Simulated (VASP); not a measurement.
Set up this calculation in VASP 6.6.1, as the native input.

```
Task                   : single point
Functional             : PBE
Potentials or basis    : VASP PAW PBE potentials, release 64 (Ba_sv, Sb, F)
Cutoff                 : 600 eV
k mesh                 : 3 × 3 × 3
Occupations            : gaussian, width 0.1 eV
Spin                   : no spin polarisation
Dipole correction      : no
Further INCAR settings : ALGO = Normal; EDIFF = 1e-06; NBANDS = 24
```

The structure of BaSb3F lies in POSCAR:

```
BaSb3F
1.0
    3.3485972757     -3.8196969590      0.6620138987
    3.3485972757      3.8196969590      0.6620138987
    0.9255641579      0.0000000000      6.6966882103
Ba Sb F
1 3 1
Direct
    0.3801545799      0.3801545799      0.7662777975
    0.4203818162      0.0121722359      0.3426582955
    0.6739227671      0.6739227671      1.1065844345
    0.0121722359      0.4203818162      0.3426582955
    1.0140886010      1.0140886010      0.8774501970
```

The cell was generated, and may not be a known phase.

The input as run:

INCAR

```
PREC     = Accurate       # precision mode
ENCUT    = 600            # plane-wave cutoff, eV
EDIFF    = 1E-6           # SCF threshold, eV
ISMEAR   = 0              # smearing method
SIGMA    = 0.1            # smearing width, eV
LREAL    = F              # projectors in reciprocal space
LASPH    = T              # aspherical terms in the spheres
NELM     = 120            # most SCF steps
ALGO     = Normal         # electronic algorithm
ISIF     = 2              # what is computed and relaxed
LWAVE    = F              # write WAVECAR
LCHARG   = F              # write CHGCAR
GGA      = PE             # functional
NBANDS   = 24             # bands
GGA_COMPAT= F
```

KPOINTS

```
Automatic mesh
0
Gamma
  3 3 3
```

Potentials or basis: VASP PAW PBE potentials, release 64 (Ba_sv, Sb, F).

Run with:

```sh
$ cat potpaw_PBE.64/Ba_sv/POTCAR potpaw_PBE.64/Sb/POTCAR potpaw_PBE.64/F/POTCAR > POTCAR
$ mpirun -np 1 vasp_std > vasp.out
```

Results of the run:

```
Pressure               : 0.4 GPa
Largest force          : 0.408 eV/Å
Band gap on the k mesh : zero (bands 16 and 17 overlap by 0.51 eV)
```

Caveat: the k points lie up to 0.42 Å⁻¹ apart, too coarse for converged energies and pressures of a metal; spin-orbit coupling is left out, which moves the levels of the heavy elements.

It took 53 s on 1 thread of Intel(R) Xeon(R) Processor (Emerald Rapids), with other jobs on the host, peak memory 0.32 GiB.
